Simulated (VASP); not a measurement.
# Fe (P6_3/mmc) in VASP: notebook

The runs below take Fe through single point, with PBEsol.

All numbers are computed with VASP 6.6.1; they aren't measurements. Logs are shortened: lines on timing, memory, paths and dates and some standing lists are left out, and cuts for length are marked.

## 1. The cell of the first run

It takes space group P6_3/mmc (No. 194, hexagonal). The conventional cell has a = 2.419 Å, b = 2.419 Å, c = 7.788 Å, α = 90.00°, β = 90.00°, γ = 120.00°. Within 3.2 Å of Fe (site symmetry -3m) lie 12 Fe at 2.40 to 2.42 Å. Within 3.2 Å of Fe (site symmetry -6m2) lie 12 Fe at 2.40 to 2.42 Å.

This isn't the form of Fe at room conditions, which is bcc.

## 2. Single point, PBEsol

INCAR

```
PREC     = Accurate       # precision mode
ENCUT    = 520            # plane-wave cutoff, eV
EDIFF    = 1E-6           # SCF threshold, eV
ISMEAR   = -1             # smearing method
SIGMA    = 0.1            # smearing width, eV
LREAL    = F              # projectors in reciprocal space
LASPH    = T              # aspherical terms in the spheres
NELM     = 60             # most SCF steps
ALGO     = Normal         # electronic algorithm
ISIF     = 2              # what is computed and relaxed
LWAVE    = F              # write WAVECAR
LCHARG   = T              # write CHGCAR
GGA      = PS             # functional
LELF     = T              # ELF
LVHAR    = T            
NBANDS   = 24             # bands
```

KPOINTS

```
regular mesh
0
Gamma
  14 14 4
```

POSCAR

```
Fe
1.0
    2.4194832228      0.0000000000      0.0000000000
   -1.2097416114      2.0953339350      0.0000000000
    0.0000000000      0.0000000000      7.7882904502
Fe
4
Direct
    0.0000000000      1.0000000000      0.0000000000
    0.0000000000      1.0000000000      0.5000000000
    0.3333333333      0.6666666667      0.2500000000
    0.6666666667      0.3333333333      0.7500000000
```

Potentials or basis: VASP PAW PBE potentials, release 64 (Fe).

The run is started by

```
$ cat potpaw_PBE.64/Fe/POTCAR > POTCAR
$ mpirun -np 1 vasp_std > vasp.out
```

OUTCAR:

```text
PREC = Accurate
   ENCUT = 520
   EDIFF = 1E-6
   ISMEAR = -1
   LREAL = F
   LASPH = T
   NELM = 60
   ISIF = 2
   GGA = PS

 ion  position               nearest neighbor table
   1  0.000  0.000  0.000-   3 2.40   4 2.40   4 2.40   3 2.40   4 2.40   3 2.40
   2  0.000  0.000  0.500-   3 2.40   4 2.40   4 2.40   3 2.40   4 2.40   3 2.40
   3  0.333  0.667  0.250-   1 2.40   2 2.40   1 2.40   2 2.40   1 2.40   2 2.40
   4  0.667  0.333  0.750-   1 2.40   2 2.40   1 2.40   2 2.40   1 2.40   2 2.40

  LATTYP: Found a hexagonal cell.
 ALAT       =     2.4194832228
 C/A-ratio  =     3.2189892357

  Lattice vectors:

 A1 = (   2.4194832228,   0.0000000000,   0.0000000000)
 A2 = (  -1.2097416114,   2.0953339350,   0.0000000000)
 A3 = (   0.0000000000,   0.0000000000,   7.7882904502)

Analysis of symmetry for initial positions (statically):
=====================================================================
 Subroutine PRICEL returns:
 Original cell was already a primitive cell.

 Routine SETGRP: Setting up the symmetry group for a
 hexagonal supercell.

 Subroutine GETGRP returns: Found 24 space group operations
 (whereof 12 operations were pure point group operations)
 out of a pool of 24 trial point group operations.

The static configuration has the point symmetry D_3d.
 The point group associated with its full space group is D_6h.

Analysis of symmetry for dynamics (positions and initial velocities):
=====================================================================
 Subroutine PRICEL returns:
 Original cell was already a primitive cell.

 Routine SETGRP: Setting up the symmetry group for a
 hexagonal supercell.

 Subroutine GETGRP returns: Found 24 space group operations
 (whereof 12 operations were pure point group operations)
 out of a pool of 24 trial point group operations.

The dynamic configuration has the point symmetry D_3d.
 The point group associated with its full space group is D_6h.

 Subroutine INISYM returns: Found 24 space group operations
 (whereof 12 operations are pure point group operations),
 and found     1 'primitive' translations

----------------------------------------------------------------------------------------

                                     Primitive cell

  volume of cell :      39.4837

  direct lattice vectors                    reciprocal lattice vectors
     2.419483223  0.000000000  0.000000000     0.413311401  0.238625449  0.000000000
    -1.209741611  2.095333935  0.000000000     0.000000000  0.477250897  0.000000000
     0.000000000  0.000000000  7.788290450     0.000000000  0.000000000  0.128397882

  length of vectors
     2.419483223  2.419483223  7.788290450     0.477250897  0.477250897  0.128397882

  position of ions in fractional coordinates (direct lattice)
     0.000000000  0.000000000  0.000000000
     0.000000000  0.000000000  0.500000000
     0.333333333  0.666666667  0.250000000
     0.666666667  0.333333333  0.750000000

  ion indices of the primitive-cell ions
   primitive index   ion index
                 1           1
                 2           2
                 3           3
                 4           4

----------------------------------------------------------------------------------------

 KPOINTS: regular mesh

Automatic generation of k-mesh.
 Grid dimensions read from file:
 generate k-points for:   14   14    4

 Generating k-lattice:

  Cartesian coordinates                     Fractional coordinates (reciprocal lattice)
     0.029522243  0.017044675  0.000000000     0.071428571 -0.000000000  0.000000000
     0.000000000  0.034089350  0.000000000     0.000000000  0.071428571  0.000000000
     0.000000000  0.000000000  0.032099471     0.000000000  0.000000000  0.250000000

  Length of vectors
     0.034089350  0.034089350  0.032099471

  Shift w.r.t. Gamma in fractional coordinates (k-lattice)
     0.000000000  0.000000000  0.000000000

 Subroutine IBZKPT returns following result:
 ===========================================

 Found     72 irreducible k-points:

 Following reciprocal coordinates:
            Coordinates               Weight
  0.000000  0.000000  0.000000      1.000000
  0.071429  0.000000  0.000000      6.000000
  0.142857 -0.000000  0.000000      6.000000
  0.214286 -0.000000  0.000000      6.000000
  0.285714 -0.000000  0.000000      6.000000
  0.357143  0.000000  0.000000      6.000000
[... 16 lines left out ...]
  0.285714  0.285714  0.000000      6.000000
  0.357143  0.285714  0.000000      6.000000
 [... further k-points ...]
   k-points           NKPTS =     72   k-points in BZ     NKDIM =     72   number of bands    NBANDS=     24
   number of dos      NEDOS =    301   number of ions     NIONS =      4
   total plane-waves  NPLWV =  19440
   dimension x,y,z NGX =    18 NGY =   18 NGZ =   60
   dimension x,y,z NGXF=    36 NGYF=   36 NGZF=  120
   ions per type =               4
   NGX,Y,Z   is equivalent  to a cutoff of  12.37, 12.37, 12.81 a.u.
   NGXF,Y,Z  is equivalent  to a cutoff of  24.74, 24.74, 25.61 a.u.
 SYSTEM =  unknown system
   PREC   = accura    normal or accurate (medium, high low for compatibility)
   ISTART =      0    job   : 0-new  1-cont  2-samecut
   ICHARG =      2    charge: 1-file 2-atom 10-const
   ISPIN  =      1    spin polarized calculation?
   LNONCOLLINEAR =      F non collinear calculations
   LSORBIT =      F    spin-orbit coupling
   LASPH  =      T    aspherical Exc in radial PAW
   ENCUT  =  520.0 eV  38.22 Ry    6.18 a.u.   4.50  4.50 14.48*2*pi/ulx,y,z
   NELM   =     60;   NELMIN=  2; NELMDL= -5     # of ELM steps
   EDIFF  = 0.1E-05   stopping-criterion for ELM
   LREAL  =      F    real-space projection
   EDIFFG = 0.1E-04   stopping-criterion for IOM
   NSW    =      0    number of steps for IOM
   IBRION =     -1    ionic relax: 0-MD 1-quasi-New 2-CG
   NFREE  =      0    steps in history (QN), initial steepest desc. (CG)
   ISIF   =      2    stress and relaxation
   ISYM   =      2    0-nonsym 1-usesym 2-fastsym
   POTIM  = 0.5000    time-step for ionic-motion
   TEBEG  =    0.0;   TEEND  =   0.0 temperature during run
   PSTRESS=    0.0 pullay stress
   NELECT =      32.0000    total number of electrons
   NUPDOWN=      -1.0000    fix difference up-down
   EMIN   =  10.00;   EMAX   =-10.00  energy-range for DOS
   EFERMI =   0.00;   METHOD = LEGACY
   ISMEAR =    -1;   SIGMA  =   0.10  broadening in eV -4-tet -1-fermi 0-gaus
   EFERMI_NEDOS =   21; number of points for ismear=-14 and -15
   IALGO  =     38    algorithm
   IMIX   =      4    mixing-type and parameters
     AMIX     =   0.40;   BMIX     =  1.00
     AMIX_MAG =   1.60;   BMIX_MAG =  1.00
  volume/ion in A,a.u.               =       9.87        66.61
  Fermi-wavevector in a.u.,A,eV,Ry     =   1.526343  2.884370 31.697808  2.329723
  Thomas-Fermi vector in A             =   2.634389
   LORBIT       =      0    0 simple, 1 ext, 2 COOP (PROOUT), +10 PAW based schemes
   GGA     = PS    functional components
   LHFCALC =     F    Hartree Fock is set to
   AEXX    =    0.0000 exact exchange contribution
   IVDW    =     0    specifies the selected vdW correction
   LEPSILON=     F    determine dielectric tensor
   LRPA    =     F    only Hartree local field effects (RPA)
 non-spin polarized calculation
  energy-cutoff  :      520.00
  volume of cell :       39.48
 maximum number of plane-waves:      1084
 NGX is ok and might be reduce to    18
   NGX =  9   NGY =  9   NGZ = 29

 number of electron      32.0000023 magnetization

 Free energy of the ion-electron system (eV)
  ---------------------------------------------------
  ext. energy  EPLUGINS =         0.00000000
  ---------------------------------------------------
  free energy    TOTEN  =       -35.61120827 eV

  energy without entropy =      -35.39663008  energy(sigma->0) =      -35.50391918

 E-fermi :   7.0930     XC(G=0): -14.1396

 val. band max:        7.0898815630   @ k =   0.2857  -0.0000   0.0000
 cond. band min:       7.0932816356   @ k =   0.5000  -0.0000   0.2500
 fundamental gap:      0.0034000726
 Fermi energy:         7.0929882806

 k-point     1 :       0.0000    0.0000    0.0000
  band No.  band energies     occupation
      1      -2.0354      2.00000
      2       0.3945      2.00000
      3       0.4026      2.00000
      4       1.9714      2.00000
      5       4.8507      2.00000
      6       4.8550      2.00000
[... 16 lines left out ...]
     23       8.0394      0.00016
     24       8.0394      0.00016

 k-point     2 :       0.0714    0.0000    0.0000
  band No.  band energies     occupation
      1      -1.8383      2.00000
      2       0.5618      2.00000
      3       0.5689      2.00000
      4       2.1092      2.00000
      5       4.6744      2.00000
      6       4.7662      2.00000
[... 16 lines left out ...]
     23       8.0544      0.00013
     24       9.0934      0.00000

 k-point     3 :       0.1429   -0.0000    0.0000
  band No.  band energies     occupation
      1      -1.2655      2.00000
      2       1.0218      2.00000
      3       1.0256      2.00000
      4       2.4771      2.00000
      5       4.3419      2.00000
      6       4.5519      2.00000
[... 16 lines left out ...]
     23       8.0952      0.00009
     24      10.5721      0.00000

 k-point     4 :       0.2143   -0.0000    0.0000
  band No.  band energies     occupation
      1      -0.3803      2.00000
      2       1.6136      2.00000
      3       1.6164      2.00000
      4       2.9050      2.00000
      5       4.0627      2.00000
      6       4.2052      2.00000
[... 16 lines left out ...]
     23       8.1481      0.00005
     24      12.1876      0.00000

 k-point     5 :       0.2857   -0.0000    0.0000
  band No.  band energies     occupation
      1       0.6788      2.00000
      2       2.0267      2.00000
      3       2.0317      2.00000
      4       3.0532      2.00000
      5       3.7989      2.00000
      6       3.9470      2.00000
[... 16 lines left out ...]
     23       8.4277      0.00000
     24      13.8960      0.00000

 k-point     6 :       0.3571    0.0000    0.0000
  band No.  band energies     occupation
      1       1.6131      2.00000
      2       2.0633      2.00000
      3       2.1766      2.00000
      4       2.9130      2.00000
      5       3.5541      2.00000
      6       3.6953      2.00000
[... 16 lines left out ...]
     23       8.8688      0.00000
     24      15.4548      0.00000
[... 379 lines left out ...]
 k-point    21 :       0.2857    0.2143    0.0000
  band No.  band energies     occupation
      1       2.7062      2.00000
      2       2.7066      2.00000
      3       3.0217      2.00000
      4       3.2285      2.00000
      5       3.2974      2.00000
      6       3.6625      2.00000
[... 16 lines left out ...]
     23      11.1857      0.00000
     24      15.7615      0.00000

 k-point    22 :       0.3571    0.2143    0.0000
  band No.  band energies     occupation
      1       2.6204      2.00000
      2       2.7542      2.00000
      3       3.1312      2.00000
      4       3.4743      2.00000
      5       3.5353      2.00000
      6       3.6559      2.00000
[... 16 lines left out ...]
     23      12.4653      0.00000
     24      13.7808      0.00000

 k-point    23 :       0.2857    0.2857    0.0000
  band No.  band energies     occupation
      1       3.0622      2.00000
      2       3.0938      2.00000
      3       3.1192      2.00000
      4       3.3527      2.00000
      5       3.4902      2.00000
      6       3.6122      2.00000
[... 16 lines left out ...]
     23      12.9135      0.00000
     24      15.3678      0.00000

 k-point    24 :       0.3571    0.2857    0.0000
  band No.  band energies     occupation
      1       3.0324      2.00000
      2       3.2524      2.00000
      3       3.3741      2.00000
      4       3.4477      2.00000
      5       3.6184      2.00000
      6       3.7076      2.00000
[... 16 lines left out ...]
     23      14.1439      0.00000
     24      14.2075      0.00000

 [... further k-points ...]
[... 5 lines left out ...]
  --------------------------------------------------------------------------------------
  -------------------------------------------------------------------------------------
  Total       -0.0995026     -0.0995026     -0.1113771     -0.0000000     -0.0000000      0.0000000
  in kB       -4.0376360     -4.0376360     -4.5194802     -0.0000000     -0.0000000      0.0000000
  external PRESSURE =      -4.1982507 kB  Pullay stress =       0.0000000 kB

 VOLUME and BASIS-vectors are now :
 -----------------------------------------------------------------------------
  energy-cutoff  :      520.00
  volume of cell :       39.48
      direct lattice vectors                 reciprocal lattice vectors
     2.419483223  0.000000000  0.000000000     0.413311401  0.238625449  0.000000000
    -1.209741611  2.095333935  0.000000000     0.000000000  0.477250897  0.000000000
     0.000000000  0.000000000  7.788290450     0.000000000  0.000000000  0.128397882

 POSITION                                       TOTAL-FORCE (eV/Angst)
 -----------------------------------------------------------------------------------
      0.00000      0.00000      0.00000         0.000000      0.000000     -0.000000
      0.00000      0.00000      3.89415         0.000000      0.000000     -0.000000
     -0.00000      1.39689      1.94707        -0.000000      0.000000     -0.000000
      1.20974      0.69844      5.84122         0.000000     -0.000000      0.000000
 -----------------------------------------------------------------------------------
    total drift:                                0.000000     -0.000000      0.000000

  FREE ENERGIE OF THE ION-ELECTRON SYSTEM (eV)
  ---------------------------------------------------
  free  energy   TOTEN  =       -35.6112082732 eV

  energy  without entropy=      -35.3966300836  energy(sigma->0) =      -35.50391918
```

Wall time 52 s (1 thread of Intel Xeon Platinum 8375C at 2.90GHz (Ice Lake), shared host); peak memory 0.18 GiB.

What came out:

```
Free energy            : -35.6112 eV
Pressure               : -0.4 GPa
Band gap on the k mesh : zero (bands 16 and 17 overlap by 1.76 eV)
```

Caveat: the PAW data sets were made with another functional, which shifts forces and pressure a little; the run has no spin polarisation.

## 3. Single point, PBEsol (8.69 Å³/atom)

This run uses another cell than the first one, of 8.69 Å³/atom.

INCAR

```
SYSTEM = Fe
ALGO = Normal
EDIFF = 1E-7
ENCUT = 520
GGA = PS
ISIF = 2
ISMEAR = -1
LASPH = .TRUE.
LCHARG = .FALSE.
LREAL = .FALSE.
LWAVE = .FALSE.
NBANDS = 24
NELM = 100
PREC = Accurate
SIGMA = 0.1
```

KPOINTS

```
k-points
0
G
  20 20 6
  0 0 0
```

POSCAR

```
Fe
1.0
    2.3185519915      0.0000000000      0.0000000000
   -1.1592759958      2.0079249247      0.0000000000
    0.0000000000      0.0000000000      7.4633939031
Fe
4
Direct
    0.0000000000      1.0000000000      0.0000000000
    0.0000000000      1.0000000000      0.5000000000
    0.3333333333      0.6666666667      0.2500000000
    0.6666666667      0.3333333333      0.7500000000
```

Potentials or basis: VASP PAW PBE potentials, release 64 (Fe).

The run is started by

```
$ cat potpaw_PBE.64/Fe/POTCAR > POTCAR
$ mpirun -np 1 vasp_std > vasp.out
```

Wall time 2.1 min (1 thread of Intel Xeon Platinum 8375C at 2.90GHz (Ice Lake), shared host); peak memory 0.23 GiB.

The run converged. Its results:

- Free energy: -34.9127 eV
- Pressure: 53.8 GPa
- Band gap on the k mesh: zero (bands 16 and 17 overlap by 2.18 eV)

Stress tensor (GPa, compression positive):
```
53.52  0.00  0.00
 0.00 53.52  0.00
 0.00  0.00 54.34
```

Levels at points of the mesh, in eV from the Fermi level:
```
           k point  band 12  band 13  band 14  band 15  band 16  band 17  band 18  band 19  band 20  band 21
(0.00, 0.00, 0.00)    -1.78    -1.78    -1.68    -1.68    -0.59    -0.59    -0.02    -0.02     0.37     0.45
(0.50, 0.00, 0.00)    -0.75    -0.70     0.99     1.17     1.18     1.28     1.29     1.43     1.48     1.51
(0.00, 0.00, 0.50)    -1.94    -1.94    -1.94    -1.35    -1.35    -0.27    -0.27    -0.27    -0.27     0.83
(0.50, 0.00, 0.50)    -1.22    -0.47    -0.47     0.66     0.66     1.20     1.20     1.41     1.41     3.10
```

Caveat: the cell stands under pressure; the PAW data sets were made with another functional, which shifts forces and pressure a little; the run has no spin polarisation. Spin polarisation is off, so any magnetic state and its effect on volume and gap are missing.

## 4. Single point, PBEsol (9.08 Å³/atom)

This run uses another cell than the first one, of 9.08 Å³/atom.

INCAR

```
ALGO = Normal
EDIFF = 1E-7
ENCUT = 520
GGA = PS
ISIF = 2
ISMEAR = -1
LASPH = True
LCHARG = True
LELF = True
LREAL = False
LVHAR = True
LWAVE = False
NBANDS = 24
NELM = 60
PREC = Accurate
SIGMA = 0.1
```

KPOINTS

```
k-points
0
Gamma
  20 20 6
```

POSCAR

```
Fe
1.0
    2.3531623478      0.0000000000      0.0000000000
   -1.1765811739      2.0378983724      0.0000000000
    0.0000000000      0.0000000000      7.5748042672
Fe
4
Direct
    0.0000000000      1.0000000000      0.0000000000
    0.0000000000      1.0000000000      0.5000000000
    0.3333333333      0.6666666667      0.2500000000
    0.6666666667      0.3333333333      0.7500000000
```

The run is started by

```
$ cat potpaw_PBE.64/Fe/POTCAR > POTCAR
$ mpirun -np 1 vasp_std > vasp.out
```

Wall time 2.1 min (1 thread of Intel Xeon Platinum 8375C at 2.90GHz (Ice Lake), shared host); peak memory 0.24 GiB.

It converged, with:

* Free energy: -35.3288 eV
* Pressure: 31.5 GPa
* Band gap on the k mesh: zero (bands 16 and 17 overlap by 2.03 eV)

Stress tensor (GPa, compression positive):
```
31.33  0.00  0.00
 0.00 31.33  0.00
 0.00  0.00 31.77
```

Levels at points of the mesh, in eV from the Fermi level:
```tsv
k point	band 12	band 13	band 14	band 15	band 16	band 17	band 18	band 19	band 20	band 21
(0.00, 0.00, 0.00)	-1.67	-1.67	-1.58	-1.58	-0.55	-0.55	-0.02	-0.02	0.33	0.42
(0.50, 0.00, 0.00)	-0.70	-0.66	0.94	1.10	1.10	1.19	1.20	1.33	1.38	1.41
(0.00, 0.00, 0.50)	-1.81	-1.81	-1.81	-1.32	-1.32	-0.26	-0.26	-0.26	-0.26	0.78
(0.50, 0.00, 0.50)	-1.17	-0.46	-0.46	0.61	0.61	1.12	1.12	1.32	1.32	2.93
```

Caveat: the cell stands under pressure; the PAW data sets were made with another functional, which shifts forces and pressure a little; the run has no spin polarisation. Spin polarisation is off, so any magnetic state and its effect on volume and gap are missing.

## 5. Overview

| cell | k mesh | gap on the mesh (eV) | pressure (GPa) |
| --- | --- | --- | --- |
| a = 2.419, b = 2.419, c = 7.788 Å, angles 90.0, 90.0, 120.0°, 4 atoms | 14 × 14 × 4 | none | -0.4 |
| a = 2.319, b = 2.319, c = 7.463 Å, angles 90.0, 90.0, 120.0°, 4 atoms | 20 × 20 × 6 | none | 53.8 |
| a = 2.353, b = 2.353, c = 7.575 Å, angles 90.0, 90.0, 120.0°, 4 atoms | 20 × 20 × 6 | none | 31.5 |

Alike in all rows: task single point; level PBEsol; potentials or basis VASP PAW PBE potentials, release 64 (Fe); no spin polarisation; cutoff (eV) 520; smearing fermi-dirac 0.1 eV.

Caveats: the PAW data sets were made with another functional, which shifts forces and pressure a little; the run has no spin polarisation; the cell stands under pressure (at least some runs).

Absolute energies hang on the potentials; compare differences alone.
